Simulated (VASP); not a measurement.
Here is a VASP 6.6.1 calculation.

Contents of INCAR:

```
ALGO     = Normal         # electronic algorithm
EDIFF    = 1E-6           # SCF threshold, eV
ENCUT    = 520            # plane-wave cutoff, eV
GGA      = PS             # functional
GGA_COMPAT= F            
ISIF     = 2              # what is computed and relaxed
ISMEAR   = -1             # smearing method
LASPH    = T              # aspherical terms in the spheres
LCHARG   = F              # write CHGCAR
LREAL    = F              # projectors in reciprocal space
LWAVE    = F              # write WAVECAR
NBANDS   = 141            # bands
NELM     = 120            # most SCF steps
PREC     = Accurate       # precision mode
SIGMA    = 0.05           # smearing width, eV
```

Contents of KPOINTS:

```
k-points
0
Gamma
  6 6 1
```

Contents of POSCAR:

```
Sr7Ca3F20
1.0
    2.7106690000      2.7106690000      0.0000000000
   -2.7106690000      2.7106690000      0.0000000000
    0.0000000000      0.0000000000     29.2399637666
F Ca Sr
20 3 7
Direct
    0.0000000000      0.5000000000      0.0430380000
    0.0000000000      0.5000000000      0.2284190000
    0.0000000000      0.5000000000      0.4346580000
    0.0000000000      0.5000000000      0.6409450000
    0.0000000000      0.5000000000      0.8472210000
    0.5000000000      0.0000000000      0.1356860000
    0.5000000000      0.0000000000      0.3315150000
    0.5000000000      0.0000000000      0.5378020000
    0.5000000000      0.0000000000      0.7440840000
    0.5000000000      0.0000000000      0.9503130000
    0.5000000000      0.0000000000      0.0430380000
    0.5000000000      0.0000000000      0.2284190000
    0.5000000000      0.0000000000      0.4346580000
    0.5000000000      0.0000000000      0.6409450000
    0.5000000000      0.0000000000      0.8472210000
    0.0000000000      0.5000000000      0.1356860000
    0.0000000000      0.5000000000      0.3315150000
    0.0000000000      0.5000000000      0.5378020000
    0.0000000000      0.5000000000      0.7440840000
    0.0000000000      0.5000000000      0.9503130000
    0.0000000000      0.0000000000      0.9967740000
    0.0000000000      0.0000000000      0.1819560000
    0.5000000000      0.5000000000      0.0893600000
    0.0000000000      0.0000000000      0.3830870000
    0.0000000000      0.0000000000      0.5893720000
    0.0000000000      0.0000000000      0.7956490000
    0.5000000000      0.5000000000      0.2799190000
    0.5000000000      0.5000000000      0.4862280000
    0.5000000000      0.5000000000      0.6925130000
    0.5000000000      0.5000000000      0.8988150000
```

Potentials or basis: VASP PAW PBE potentials, release 64 (F, Ca_sv, Sr_sv).

Command:

```console
$ cat potpaw_PBE.64/F/POTCAR potpaw_PBE.64/Ca_sv/POTCAR potpaw_PBE.64/Sr_sv/POTCAR > POTCAR
$ mpirun -np 1 vasp_std > vasp.out
```

**Question.** Estimate the largest force.

**Answer.** 0.013 eV/Å.

**Question.** Predict the band gap on the k mesh.

**Answer.** 6.86 eV (least direct gap 7.00 eV).

**Question.** What does it give for the pressure?

**Answer.** 4.9 GPa.

Forces in eV/Å, atoms in the order of the input:
```
F    0.000  0.000  0.001
F    0.000  0.000 -0.013
F    0.000  0.000  0.000
F    0.000  0.000  0.000
F    0.000  0.000  0.001
F    0.000  0.000 -0.001
F    0.000  0.000 -0.001
F    0.000  0.000 -0.001
F    0.000  0.000  0.000
F    0.000  0.000  0.013
F    0.000  0.000  0.001
F    0.000  0.000 -0.013
F    0.000  0.000  0.000
F    0.000  0.000  0.000
F    0.000  0.000  0.001
F    0.000  0.000 -0.001
F    0.000  0.000 -0.001
F    0.000  0.000 -0.001
F    0.000  0.000  0.000
F    0.000  0.000  0.013
Ca   0.000  0.000 -0.001
Ca   0.000  0.000  0.000
Ca   0.000  0.000  0.001
Sr   0.000  0.000  0.000
Sr   0.000  0.000  0.001
Sr   0.000  0.000  0.001
Sr   0.000  0.000  0.001
Sr   0.000  0.000  0.001
Sr   0.000  0.000  0.001
Sr   0.000  0.000 -0.001
```

Caveat: the PAW data sets were made with another functional, which shifts forces and pressure a little.

Cost: the PBEsol single point behind this (30 atoms in its input) took 34 min of wall time on one MPI rank of Intel Xeon 8259CL. The host was shared with other jobs.
